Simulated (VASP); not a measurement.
# K3Rh (Fm-3m) in VASP: single point with PBEsol

Aim: the single point of K3Rh with PBEsol.

All numbers are computed with VASP 6.6.1; they aren't measurements. Logs are shortened: lines on timing, memory, paths and dates and some standing lists are left out, and cuts for length are marked.

**1. The cell of the first run**

Symmetry: Fm-3m, No. 225, cubic system. Conventional cell: a = 7.948 Å, b = 7.948 Å, c = 7.948 Å, α = 90.00°, β = 90.00°, γ = 90.00°. Within 4.5 Å of Rh (site symmetry m-3m) lie 14 K at 3.44 to 3.97 Å. K (site symmetry m-3m) has 8 K at 3.44 Å and 6 Rh at 3.97 Å within 4.5 Å. Within 4.5 Å of K (site symmetry -43m) lie 4 Rh at 3.44 Å and 10 K at 3.44 to 3.97 Å.

**2. Single point, PBEsol**

File INCAR:

```
SYSTEM = K3Rh
ALGO = Normal
EDIFF = 1E-6
ENCUT = 500
GGA = PS
GGA_COMPAT = .FALSE.
ISIF = 2
ISMEAR = -1
LASPH = .TRUE.
LCHARG = .FALSE.
LREAL = .FALSE.
LWAVE = .FALSE.
NBANDS = 29
NELM = 120
PREC = Accurate
SIGMA = 0.05
```

File KPOINTS:

```
k-points
0
G
  6 6 6
  0 0 0
```

File POSCAR:

```
K3Rh
1.0
    0.0000000000      3.9741864075      3.9741864075
    3.9741864075      0.0000000000      3.9741864075
    3.9741864075      3.9741864075      0.0000000000
Rh K
1 3
Direct
    0.0000000000      0.0000000000      0.0000000000
    0.5000000000      0.5000000000      0.5000000000
    0.2500000000      0.2500000000      0.2500000000
    0.7500000000      0.7500000000      0.7500000000
```

Potentials or basis: VASP PAW PBE potentials, release 64 (Rh_pv, K_sv).

Command:

```
> cat potpaw_PBE.64/Rh_pv/POTCAR potpaw_PBE.64/K_sv/POTCAR > POTCAR
> mpirun -np 1 vasp_std > vasp.out
```

OUTCAR:

```text
SYSTEM = K3Rh
   EDIFF = 1E-6
   ENCUT = 500
   GGA = PS
   ISIF = 2
   ISMEAR = -1
   LASPH = .TRUE.
   LREAL = .FALSE.
   NELM = 120
   PREC = Accurate

 ion  position               nearest neighbor table
   1  0.000  0.000  0.000-   4 3.44   4 3.44   4 3.44   3 3.44   4 3.44   3 3.44   3 3.44   3 3.44

   2  0.500  0.500  0.500-   3 3.44   3 3.44   3 3.44   3 3.44   4 3.44   4 3.44   4 3.44   4 3.44

   3  0.250  0.250  0.250-   1 3.44   1 3.44   1 3.44   1 3.44   2 3.44   2 3.44   2 3.44   2 3.44

   4  0.750  0.750  0.750-   2 3.44   2 3.44   2 3.44   1 3.44   2 3.44   1 3.44   1 3.44   1 3.44

  LATTYP: Found a face centered cubic cell.
 ALAT       =     7.9483728150

  Lattice vectors:

 A1 = (   0.0000000000,   3.9741864075,   3.9741864075)
 A2 = (   3.9741864075,   0.0000000000,   3.9741864075)
 A3 = (   3.9741864075,   3.9741864075,   0.0000000000)

Analysis of symmetry for initial positions (statically):
=====================================================================
 Subroutine PRICEL returns:
 Original cell was already a primitive cell.

 Routine SETGRP: Setting up the symmetry group for a
 face centered cubic supercell.

 Subroutine GETGRP returns: Found 48 space group operations
 (whereof 48 operations were pure point group operations)
 out of a pool of 48 trial point group operations.

The static configuration has the point symmetry O_h .

Analysis of symmetry for dynamics (positions and initial velocities):
=====================================================================
 Subroutine PRICEL returns:
 Original cell was already a primitive cell.

 Routine SETGRP: Setting up the symmetry group for a
 face centered cubic supercell.

 Subroutine GETGRP returns: Found 48 space group operations
 (whereof 48 operations were pure point group operations)
 out of a pool of 48 trial point group operations.

The dynamic configuration has the point symmetry O_h .

 Subroutine INISYM returns: Found 48 space group operations
 (whereof 48 operations are pure point group operations),
 and found     1 'primitive' translations

----------------------------------------------------------------------------------------

                                     Primitive cell

  volume of cell :     125.5379

  direct lattice vectors                    reciprocal lattice vectors
     0.000000000  3.974186407  3.974186407    -0.125811914  0.125811914  0.125811914
     3.974186407  0.000000000  3.974186407     0.125811914 -0.125811914  0.125811914
     3.974186407  3.974186407  0.000000000     0.125811914  0.125811914 -0.125811914

  length of vectors
     5.620348317  5.620348317  5.620348317     0.217912628  0.217912628  0.217912628

  position of ions in fractional coordinates (direct lattice)
     0.000000000  0.000000000  0.000000000
     0.500000000  0.500000000  0.500000000
     0.250000000  0.250000000  0.250000000
     0.750000000  0.750000000  0.750000000

  ion indices of the primitive-cell ions
   primitive index   ion index
                 1           1
                 2           2
                 3           3
                 4           4

----------------------------------------------------------------------------------------

 KPOINTS: k-points

Automatic generation of k-mesh.
 Grid dimensions read from file:
 generate k-points for:    6    6    6

 Generating k-lattice:

  Cartesian coordinates                     Fractional coordinates (reciprocal lattice)
    -0.020968652  0.020968652  0.020968652     0.166666667  0.000000000  0.000000000
     0.020968652 -0.020968652  0.020968652     0.000000000  0.166666667  0.000000000
     0.020968652  0.020968652 -0.020968652     0.000000000  0.000000000  0.166666667

  Length of vectors
     0.036318771  0.036318771  0.036318771

  Shift w.r.t. Gamma in fractional coordinates (k-lattice)
     0.000000000  0.000000000  0.000000000

 Subroutine IBZKPT returns following result:
 ===========================================

 Found     16 irreducible k-points:

 Following reciprocal coordinates:
            Coordinates               Weight
  0.000000  0.000000  0.000000      1.000000
  0.166667  0.000000  0.000000      8.000000
  0.333333  0.000000  0.000000      8.000000
  0.500000  0.000000  0.000000      4.000000
  0.166667  0.166667  0.000000      6.000000
  0.333333  0.166667  0.000000     24.000000
[... 8 lines left out ...]
 -0.333333  0.333333  0.166667     24.000000
 -0.333333  0.500000  0.166667     12.000000
   k-points           NKPTS =     16   k-points in BZ     NKDIM =     16   number of bands    NBANDS=     29
   number of dos      NEDOS =    301   number of ions     NIONS =      4
   total plane-waves  NPLWV =  74088
   dimension x,y,z NGX =    42 NGY =   42 NGZ =   42
   dimension x,y,z NGXF=    84 NGYF=   84 NGZF=   84
   ions per type =               1   3
   NGX,Y,Z   is equivalent  to a cutoff of  12.42, 12.42, 12.42 a.u.
   NGXF,Y,Z  is equivalent  to a cutoff of  24.85, 24.85, 24.85 a.u.
 SYSTEM =  K3Rh
   PREC   = accura    normal or accurate (medium, high low for compatibility)
   ISTART =      0    job   : 0-new  1-cont  2-samecut
   ICHARG =      2    charge: 1-file 2-atom 10-const
   ISPIN  =      1    spin polarized calculation?
   LNONCOLLINEAR =      F non collinear calculations
   LSORBIT =      F    spin-orbit coupling
   LASPH  =      T    aspherical Exc in radial PAW
   ENCUT  =  500.0 eV  36.75 Ry    6.06 a.u.  10.25 10.25 10.25*2*pi/ulx,y,z
   NELM   =    120;   NELMIN=  2; NELMDL= -5     # of ELM steps
   EDIFF  = 0.1E-05   stopping-criterion for ELM
   LREAL  =      F    real-space projection
   EDIFFG = 0.1E-04   stopping-criterion for IOM
   NSW    =      0    number of steps for IOM
   IBRION =     -1    ionic relax: 0-MD 1-quasi-New 2-CG
   NFREE  =      0    steps in history (QN), initial steepest desc. (CG)
   ISIF   =      2    stress and relaxation
   ISYM   =      2    0-nonsym 1-usesym 2-fastsym
   POTIM  = 0.5000    time-step for ionic-motion
   TEBEG  =    0.0;   TEEND  =   0.0 temperature during run
   PSTRESS=    0.0 pullay stress
   NELECT =      42.0000    total number of electrons
   NUPDOWN=      -1.0000    fix difference up-down
   EMIN   =  10.00;   EMAX   =-10.00  energy-range for DOS
   EFERMI =   0.00;   METHOD = LEGACY
   ISMEAR =    -1;   SIGMA  =   0.05  broadening in eV -4-tet -1-fermi 0-gaus
   EFERMI_NEDOS =   21; number of points for ismear=-14 and -15
   IALGO  =     38    algorithm
   IMIX   =      4    mixing-type and parameters
     AMIX     =   0.40;   BMIX     =  1.00
     AMIX_MAG =   1.60;   BMIX_MAG =  1.00
  volume/ion in A,a.u.               =      31.38       211.79
  Fermi-wavevector in a.u.,A,eV,Ry     =   1.136492  2.147658 17.573475  1.291614
  Thomas-Fermi vector in A             =   2.273197
   LORBIT       =      0    0 simple, 1 ext, 2 COOP (PROOUT), +10 PAW based schemes
   GGA     = PS    functional components
   LHFCALC =     F    Hartree Fock is set to
   AEXX    =    0.0000 exact exchange contribution
   IVDW    =     0    specifies the selected vdW correction
   LEPSILON=     F    determine dielectric tensor
   LRPA    =     F    only Hartree local field effects (RPA)
 non-spin polarized calculation
  energy-cutoff  :      500.00
  volume of cell :      125.54
 maximum number of plane-waves:      3250
 NGX is ok and might be reduce to    42

 number of electron      42.0000012 magnetization

 Free energy of the ion-electron system (eV)
  ---------------------------------------------------
  ext. energy  EPLUGINS =         0.00000000
  ---------------------------------------------------
  free energy    TOTEN  =        -8.87428231 eV

  energy without entropy =       -8.86175666  energy(sigma->0) =       -8.86801948

 E-fermi :   1.9506     XC(G=0):  -8.4887

 val. band max:        1.7603439772   @ k =  -0.3333   0.5000   0.1667
 cond. band min:       2.0783883875   @ k =   0.5000   0.5000   0.0000
 fundamental gap:      0.3180444102
 Fermi energy:         1.9505542436

 k-point     1 :       0.0000    0.0000    0.0000
  band No.  band energies     occupation
      1     -42.1276      2.00000
      2     -42.1276      2.00000
      3     -42.1276      2.00000
      4     -29.8396      2.00000
      5     -28.9038      2.00000
      6     -28.8732      2.00000
[... 21 lines left out ...]
     28       6.0150      0.00000
     29       6.0150      0.00000

 k-point     2 :       0.1667    0.0000    0.0000
  band No.  band energies     occupation
      1     -42.1276      2.00000
      2     -42.1276      2.00000
      3     -42.1276      2.00000
      4     -29.8381      2.00000
      5     -28.9027      2.00000
      6     -28.8758      2.00000
[... 21 lines left out ...]
     28       5.9699      0.00000
     29       5.9699      0.00000

 k-point     3 :       0.3333    0.0000    0.0000
  band No.  band energies     occupation
      1     -42.1276      2.00000
      2     -42.1276      2.00000
      3     -42.1276      2.00000
      4     -29.8353      2.00000
      5     -28.8989      2.00000
      6     -28.8827      2.00000
[... 21 lines left out ...]
     28       6.0515      0.00000
     29       6.0515      0.00000

 k-point     4 :       0.5000    0.0000    0.0000
  band No.  band energies     occupation
      1     -42.1276      2.00000
      2     -42.1276      2.00000
      3     -42.1276      2.00000
      4     -29.8338      2.00000
      5     -28.8929      2.00000
      6     -28.8903      2.00000
[... 341 lines left out ...]
     28       6.2057      0.00000
     29       6.4383      0.00000

 k-point    15 :      -0.3333    0.3333    0.1667
  band No.  band energies     occupation
      1     -42.1276      2.00000
      2     -42.1276      2.00000
      3     -42.1276      2.00000
      4     -29.8324      2.00000
      5     -28.8926      2.00000
      6     -28.8920      2.00000
[... 21 lines left out ...]
     28       6.3992      0.00000
     29       6.5633      0.00000

 k-point    16 :      -0.3333    0.5000    0.1667
  band No.  band energies     occupation
      1     -42.1276      2.00000
      2     -42.1276      2.00000
      3     -42.1276      2.00000
      4     -29.8320      2.00000
      5     -28.8958      2.00000
      6     -28.8893      2.00000
[... 21 lines left out ...]
     28       6.3600      0.00000
     29       6.7490      0.00000

------------------------ aborting loop because EDIFF is reached ----------------------------------------

  FORCE on cell =-STRESS in cart. coord.  units (eV):
  Direction    XX          YY          ZZ          XY          YZ          ZX
  --------------------------------------------------------------------------------------
  -------------------------------------------------------------------------------------
  Total        0.0946934      0.0946934      0.0946934      0.0000000      0.0000000      0.0000000
  in kB        1.2085244      1.2085244      1.2085244      0.0000000      0.0000000      0.0000000
  external PRESSURE =       1.2085244 kB  Pullay stress =       0.0000000 kB

 VOLUME and BASIS-vectors are now :
 -----------------------------------------------------------------------------
  energy-cutoff  :      500.00
  volume of cell :      125.54
      direct lattice vectors                 reciprocal lattice vectors
     0.000000000  3.974186407  3.974186407    -0.125811914  0.125811914  0.125811914
     3.974186407  0.000000000  3.974186407     0.125811914 -0.125811914  0.125811914
     3.974186407  3.974186407  0.000000000     0.125811914  0.125811914 -0.125811914

 POSITION                                       TOTAL-FORCE (eV/Angst)
 -----------------------------------------------------------------------------------
      0.00000      0.00000      0.00000        -0.000000     -0.000000     -0.000000
      3.97419      3.97419      3.97419        -0.000000     -0.000000     -0.000000
      1.98709      1.98709      1.98709         0.000000      0.000000      0.000000
      5.96128      5.96128      5.96128        -0.000000     -0.000000      0.000000
 -----------------------------------------------------------------------------------
    total drift:                               -0.000000     -0.000000      0.000000

  FREE ENERGIE OF THE ION-ELECTRON SYSTEM (eV)
  ---------------------------------------------------
  free  energy   TOTEN  =        -8.8742823077 eV

  energy  without entropy=       -8.8617566622  energy(sigma->0) =       -8.86801948
```

Run time: 2 min. Hardware: 1 thread of Intel Xeon 8481C, shared host; peak memory 0.27 GiB.

Results:

```
Free energy            : -8.8743 eV
Pressure               : 0.1 GPa
Band gap on the k mesh : zero (bands 21 and 22 overlap by 0.03 eV)
```

Caveat: the PAW data sets were made with another functional, which shifts forces and pressure a little.

The gap in the log of VASP goes by the Fermi energy; the results here count the filled bands.